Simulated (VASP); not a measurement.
Input of a VASP 6.6.1 run:

The input INCAR:

```
SYSTEM = GaSb
PREC     = Accurate       ! precision mode
ENCUT    = 520            ! plane-wave cutoff, eV
EDIFF    = 1E-6           ! SCF threshold, eV
ISMEAR   = 0              ! smearing method
SIGMA    = 0.15           ! smearing width, eV
LREAL    = .False.        ! projectors in reciprocal space
LASPH    = .True.         ! aspherical terms in the spheres
NELM     = 80             ! most SCF steps
ALGO     = Normal         ! electronic algorithm
ISIF     = 2              ! what is computed and relaxed
LWAVE    = .False.        ! write WAVECAR
LCHARG   = .False.        ! write CHGCAR
GGA      = PE             ! functional
NBANDS   = 16             ! bands
```

The input KPOINTS:

```
regular mesh
0
Gamma
  16 16 16
  0 0 0
```

Contents of POSCAR:

```
GaSb
1.0
   -2.7196500000      2.7196500000      1.6601500000
    2.7196500000     -2.7196500000      1.6601500000
    2.7196500000      2.7196500000     -1.6601500000
Ga Sb
1 1
Direct
    0.2500000000      0.7500000000      0.5000000000
    0.0000000000      0.0000000000      0.0000000000
```

Potentials or basis: VASP PAW PBE potentials, release 64 (Ga_d, Sb).

Run with:

```sh
$ cat potpaw_PBE.64/Ga_d/POTCAR potpaw_PBE.64/Sb/POTCAR > POTCAR
$ mpirun -np 1 vasp_std > vasp.out
```

**Question.** What does it give for the band gap on the k mesh?

**Answer.** Zero (bands 9 and 10 overlap by 4.86 eV).

**Question.** What does it give for the pressure?

**Answer.** -0.2 GPa.

Stress tensor (GPa, compression positive):
```
 0.71  0.00  0.00
 0.00  0.71  0.00
 0.00  0.00 -2.09
```

Caveat: spin-orbit coupling is left out, which moves the levels of the heavy elements.

Run time: the PBE single point behind this (2 atoms in its input) needed 74 s of wall time on one MPI rank of Intel Xeon Platinum 8488C (Sapphire Rapids). The host was shared with other jobs, which can slow a run.
